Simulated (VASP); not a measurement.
# F (C2/c) in VASP: notebook

The runs below take F through relaxation of cell and atoms, single point, with PBE.

Program: VASP 6.6.1. These are calculated values, not measurements. Logs are shortened: lines on timing, memory, paths and dates and some standing lists are left out, and cuts for length are marked.

## 1. The cell of the first run

Symmetry: C2/c, No. 15, monoclinic system. The conventional cell has a = 5.500 Å, b = 3.280 Å, c = 7.280 Å, α = 90.00°, β = 102.17°, γ = 90.00°. F (site symmetry 1) has 1 F at 1.49 Å within 2.0 Å.

## 2. Relaxation of cell and atoms, PBE

The input, INCAR:

```
SYSTEM = F
PREC = Accurate
ENCUT = 1350
EDIFF = 1E-7
ISMEAR = -1
SIGMA = 0.05
LREAL = .False.
LASPH = .True.
NELM = 120
ALGO = Normal
ISIF = 3
LWAVE = .False.
LCHARG = .False.
GGA = PE
IBRION = 2
NSW = 80
EDIFFG = -0.01
GGA_COMPAT = .False.
NELMIN = 4
```

The input, KPOINTS:

```
regular mesh
0
Gamma
  6 6 3
  0 0 0
```

The input, POSCAR:

```
F
1.0
    2.7500000000     -1.6400000000      0.0000000000
    2.7500000000      1.6400000000      0.0000000000
   -1.5347200000      0.0000000000      7.1163900000
F
4
Direct
    0.9680000000      0.6020000000      0.0997000000
    0.3980000000      0.0320000000      0.4003000000
    0.0320000000      0.3980000000      0.9003000000
    0.6020000000      0.9680000000      0.5997000000
```

Potentials or basis: VASP PAW PBE potentials, release 64 (F_h).

The run is started by

```bash
> cat potpaw_PBE.64/F_h/POTCAR > POTCAR
> mpirun -np 1 vasp_std > vasp.out
```

OUTCAR:

```text
SYSTEM = F
   PREC = Accurate
   ENCUT = 1350
   EDIFF = 1E-7
   ISMEAR = -1
   LREAL = .False.
   LASPH = .True.
   NELM = 120
   ISIF = 3
   GGA = PE
   IBRION = 2
   NSW = 80
   EDIFFG = -0.01
   NELMIN = 4

 ion  position               nearest neighbor table
   1  0.968  0.602  0.100-   3 1.49
   2  0.398  0.032  0.400-   4 1.49
   3  0.032  0.398  0.900-   1 1.49
   4  0.602  0.968  0.600-   2 1.49

  LATTYP: Found a base centered monoclinic cell.
 ALAT       =     5.5000000000
 B/A-ratio  =     0.5963636364
 C/A-ratio  =     1.3236360154
 COS(beta)  =    -0.2108132423

  Lattice vectors:

 A1 = (   2.7500000000,  -1.6400000000,   0.0000000000)
 A2 = (   2.7500000000,   1.6400000000,   0.0000000000)
 A3 = (  -1.5347200000,   0.0000000000,   7.1163900000)

Analysis of symmetry for initial positions (statically):
=====================================================================
 Subroutine PRICEL returns:
 Original cell was already a primitive cell.

 Routine SETGRP: Setting up the symmetry group for a
 base centered monoclinic supercell.

 Subroutine GETGRP returns: Found  4 space group operations
 (whereof  2 operations were pure point group operations)
 out of a pool of  4 trial point group operations.

The static configuration has the point symmetry S_2 .
 The point group associated with its full space group is C_2h.

Analysis of symmetry for dynamics (positions and initial velocities):
=====================================================================
 Subroutine PRICEL returns:
 Original cell was already a primitive cell.

 Routine SETGRP: Setting up the symmetry group for a
 base centered monoclinic supercell.

 Subroutine GETGRP returns: Found  4 space group operations
 (whereof  2 operations were pure point group operations)
 out of a pool of  4 trial point group operations.

The dynamic configuration has the point symmetry S_2 .
 The point group associated with its full space group is C_2h.

 Subroutine INISYM returns: Found  4 space group operations
 (whereof  2 operations are pure point group operations),
 and found     1 'primitive' translations

----------------------------------------------------------------------------------------

                                     Primitive cell

[... 114 lines left out ...]
     AMIX_MAG =   1.60;   BMIX_MAG =  1.00
  volume/ion in A,a.u.               =      16.05       108.29
  Fermi-wavevector in a.u.,A,eV,Ry     =   1.241572  2.346232 20.973411  1.541502
  Thomas-Fermi vector in A             =   2.375964
   LORBIT       =      0    0 simple, 1 ext, 2 COOP (PROOUT), +10 PAW based schemes
   GGA     = PE    functional components
   LHFCALC =     F    Hartree Fock is set to
   AEXX    =    0.0000 exact exchange contribution
   IVDW    =     0    specifies the selected vdW correction
   LEPSILON=     F    determine dielectric tensor
   LRPA    =     F    only Hartree local field effects (RPA)
 conjugate gradient relaxation of ions
 non-spin polarized calculation
  energy-cutoff  :     1350.00
  volume of cell :       64.19
 maximum number of plane-waves:      7256
 NGX is ok and might be reduce to    40

--------------------------------------- Ionic step        1  -------------------------------------------

 number of electron      28.0000001 magnetization

 Free energy of the ion-electron system (eV)
  ---------------------------------------------------
  ext. energy  EPLUGINS =         0.00000000
  ---------------------------------------------------
  free energy    TOTEN  =        -7.29188911 eV

  energy without entropy =       -7.29188911  energy(sigma->0) =       -7.29188911

------------------------ aborting loop because EDIFF is reached ----------------------------------------

  FORCE on cell =-STRESS in cart. coord.  units (eV):
  Direction    XX          YY          ZZ          XY          YZ          ZX
  --------------------------------------------------------------------------------------
  -------------------------------------------------------------------------------------
  Total        0.0896475     -0.4382829     -5.2545384      0.0000000      0.0000000     -0.2795168
  in kB        2.2376010    -10.9395351   -131.1531940      0.0000000      0.0000000     -6.9767358
  external PRESSURE =     -46.6183760 kB  Pullay stress =       0.0000000 kB
[... 95 lines left out ...]
  FREE ENERGIE OF THE ION-ELECTRON SYSTEM (eV)
  ---------------------------------------------------
  free  energy   TOTEN  =        -7.4384664452 eV

  energy  without entropy=       -7.4384664451  energy(sigma->0) =       -7.43846645

[... ionic steps 4 to 27 ...]

--------------------------------------- Ionic step       28  -------------------------------------------

 number of electron      28.0000006 magnetization

------------------------ aborting loop because EDIFF is reached ----------------------------------------
[... 71 lines left out ...]
--------------------------------------- Ionic step       30  -------------------------------------------

 number of electron      28.0000006 magnetization

 Free energy of the ion-electron system (eV)
  ---------------------------------------------------
  ext. energy  EPLUGINS =         0.00000000
  ---------------------------------------------------
  free energy    TOTEN  =        -7.44460611 eV

  energy without entropy =       -7.44460611  energy(sigma->0) =       -7.44460611

 E-fermi :  -3.5513     XC(G=0):  -7.5367

 val. band max:       -4.7282557950   @ k =  -0.3333   0.0000   0.3333
 cond. band min:      -1.9224842401   @ k =   0.0000   0.0000   0.0000
 fundamental gap:      2.8057715549
 Fermi energy:        -3.5513157527

 k-point     1 :       0.0000    0.0000    0.0000
  band No.  band energies     occupation
      1     -29.5731      2.00000
      2     -29.4718      2.00000
      3     -23.4523      2.00000
      4     -23.1372      2.00000
      5     -11.3323      2.00000
      6     -10.5512      2.00000
[... 481 lines left out ...]
      5     -11.0579      2.00000
      6     -10.8167      2.00000
[... 10 lines left out ...]
     17       6.4898      0.00000
     18       7.3366      0.00000

 [... further k-points ...]

------------------------ aborting loop because EDIFF is reached ----------------------------------------

  FORCE on cell =-STRESS in cart. coord.  units (eV):
  Direction    XX          YY          ZZ          XY          YZ          ZX
  --------------------------------------------------------------------------------------
  -------------------------------------------------------------------------------------
  Total       -0.0012409      0.0257492     -0.0007723      0.0000000      0.0000000      0.0050697
  in kB       -0.0304559      0.6319757     -0.0189550      0.0000000      0.0000000      0.1244283
  external PRESSURE =       0.1941883 kB  Pullay stress =       0.0000000 kB
[... 19 lines left out ...]
  FREE ENERGIE OF THE ION-ELECTRON SYSTEM (eV)
  ---------------------------------------------------
  free  energy   TOTEN  =        -7.4446061105 eV

  energy  without entropy=       -7.4446061104  energy(sigma->0) =       -7.44460611

 reached required accuracy - stopping structural energy minimisation
```

CONTCAR:

```text
F
   1.00000000000000
     2.8096691739520439   -1.6534412359106099    0.0242065797860361
     2.8096691739520439    1.6534412359106099    0.0242065797860361
    -1.5072364865336019    0.0000000000000000    7.0128720759928509
  F
     4
Direct
     0.9564283876499031    0.5805840184083915    0.0963613987527771
     0.4194159815916085    0.0435716123500970    0.4036386012472228
     0.0435716123500970    0.4194159815916085    0.9036386012472231
     0.5805840184083915    0.9564283876499031    0.5963613987527769

  0.00000000E+00  0.00000000E+00  0.00000000E+00
  0.00000000E+00  0.00000000E+00  0.00000000E+00
  0.00000000E+00  0.00000000E+00  0.00000000E+00
  0.00000000E+00  0.00000000E+00  0.00000000E+00
```

It took 23 min on 1 thread of AMD EPYC 9R45 (Zen 5), shared host; peak memory 0.41 GiB.

What came out:

* Free energy: -7.4446 eV
* Relaxed volume: 16.32 Å³/atom
* Relaxed cell: a = 3.260 Å, b = 3.260 Å, c = 7.173 Å, α = 100.01°, β = 100.01°, γ = 60.95°
* Space group after relaxing (to 0.1 Å): C2/c (No. 15)
* Energy gained by relaxing: 38.2 meV/atom
* Ionic steps: 30
* Pressure after relaxing: 0.0 GPa
* Largest force after relaxing: 0.008 eV/Å
* Band gap on the k mesh: 2.81 eV (least direct gap 2.82 eV)

Forces on the atoms (eV/Å):
```
F   -0.002  0.006 -0.006
F    0.002  0.006  0.006
F    0.002 -0.006  0.006
F   -0.002 -0.006 -0.006
```

Step by step:
| step | energy change (eV) | largest force (eV/Å) | pressure (GPa) | volume (Å³) |
| --- | --- | --- | --- | --- |
| 1 | 0.0000 | 1.9090 | -4.66 | 64.19 |
| 2 | 1.6706 | 11.5898 | 26.13 | 59.87 |
| 3 | -0.1466 | 0.0956 | 0.09 | 62.95 |
| 4 | -0.1467 | 0.0474 | 0.22 | 62.92 |
| 5 | -0.1467 | 0.0240 | 0.35 | 62.90 |
| 6 | -0.1470 | 0.1012 | 0.03 | 63.17 |
| 7 | -0.1470 | 0.0883 | 0.08 | 63.14 |
| 8 | -0.1473 | 0.0845 | 0.08 | 63.22 |
| 9 | -0.1478 | 0.0730 | 0.08 | 63.49 |
| 10 | -0.1488 | 0.0503 | 0.07 | 64.03 |
| 11 | -0.1501 | 0.0168 | 0.06 | 65.12 |
| 12 | -0.1499 | 0.0992 | 0.08 | 67.33 |
| 13 | -0.1504 | 0.0470 | 0.08 | 66.05 |
| 14 | -0.1501 | 0.1019 | -0.31 | 66.61 |
| 15 | -0.1505 | 0.0143 | -0.04 | 66.23 |
| 16 | -0.1505 | 0.0139 | -0.05 | 66.25 |
| 17 | -0.1506 | 0.0131 | -0.05 | 66.31 |
| 18 | -0.1508 | 0.0127 | -0.05 | 66.44 |
| 19 | -0.1511 | 0.0119 | -0.07 | 66.68 |
| 20 | -0.1514 | 0.0090 | -0.14 | 67.19 |
| 21 | -0.1513 | 0.0943 | 0.10 | 67.04 |
| 22 | -0.1514 | 0.0365 | -0.04 | 67.12 |
| 23 | -0.1515 | 0.0374 | -0.03 | 67.06 |
| 24 | -0.1517 | 0.0391 | -0.01 | 66.87 |
| 25 | -0.1521 | 0.0405 | 0.02 | 66.49 |
| 26 | -0.1526 | 0.0342 | 0.07 | 65.74 |
| 27 | -0.1522 | 0.0178 | 0.10 | 64.25 |
| 28 | -0.1527 | 0.0319 | 0.11 | 65.27 |
| 29 | -0.1511 | 0.2330 | -0.53 | 65.35 |
| 30 | -0.1527 | 0.0084 | 0.02 | 65.28 |

Final structure:
```
CELL_PARAMETERS angstrom
2.80967 -1.65344 0.02421
2.80967 1.65344 0.02421
-1.50724 0.00000 7.01287
ATOMIC_POSITIONS crystal
F 0.95643 0.58058 0.09636
F 0.41942 0.04357 0.40364
F 0.04357 0.41942 0.90364
F 0.58058 0.95643 0.59636
```

A k mesh can miss the band edges. PBE usually gives volumes a little too large and moduli too small.

## 3. Single point, PBE

This run uses another cell than the first one, of 19.47 Å³/atom.

The input, INCAR:

```
SYSTEM = F
  PREC = Accurate
  ENCUT = 1350
  EDIFF = 1E-6
  ISMEAR = -1
  SIGMA = 0.05
  LREAL = .FALSE.
  LASPH = .TRUE.
  NELM = 120
  ALGO = Normal
  ISIF = 2
  LWAVE = .FALSE.
  LCHARG = .FALSE.
  GGA = PE
  NBANDS = 22
  GGA_COMPAT = .FALSE.
```

The input, KPOINTS:

```
Automatic mesh
0
G
  6 6 3
  0 0 0
```

The input, POSCAR:

```
F
1.0
    3.0632750355     -1.8456364782      0.1480340220
    3.0632750355      1.8456364782      0.1480340220
   -1.3264733196      0.0000000000      6.8239206635
F
4
Direct
    0.9236106942      0.5862237664      0.0928428741
    0.4137762336      0.0763893058      0.4071571259
    0.0763893058      0.4137762336      0.9071571259
    0.5862237664      0.9236106942      0.5928428741
```

Potentials or basis: VASP PAW PBE potentials, release 64 (F_h).

The run is started by

```bash
> cat potpaw_PBE.64/F_h/POTCAR > POTCAR
> mpirun -np 1 vasp_std > vasp.out
```

Run time: 8.1 min. Hardware: 1 thread of AMD EPYC 7R43 (Zen 3), shared host; peak memory 0.48 GiB.

The run converged. Its results:

```yaml
Free_energy: -7.4739 eV
Pressure: -0.5 GPa
Largest_force: 0.005 eV/Å
Band_gap_on_the_k_mesh: 3.09 eV (least direct gap 3.11 eV)
```

Forces on the atoms (eV/Å):
```
F    0.000 -0.002 -0.005
F    0.000 -0.002  0.005
F    0.000  0.002  0.005
F    0.000  0.002 -0.005
```

Levels at points of the mesh, in eV from the valence-band top:
```csv
k point,band 12,band 13,band 14,band 15,band 16,band 17
"(0.00, 0.00, 0.00)",-0.08,-0.07,-0.02,3.09,3.76,8.63
"(0.50, 0.00, 0.00)",-0.19,-0.11,-0.07,3.48,3.49,12.41
"(0.50, 0.50, 0.00)",-0.34,-0.09,0.00,3.25,3.72,12.22
```

Caveat: this functional lacks dispersion, which holds the molecules together, so the pressure and a relaxed volume are unreliable. A k mesh can miss the band edges.
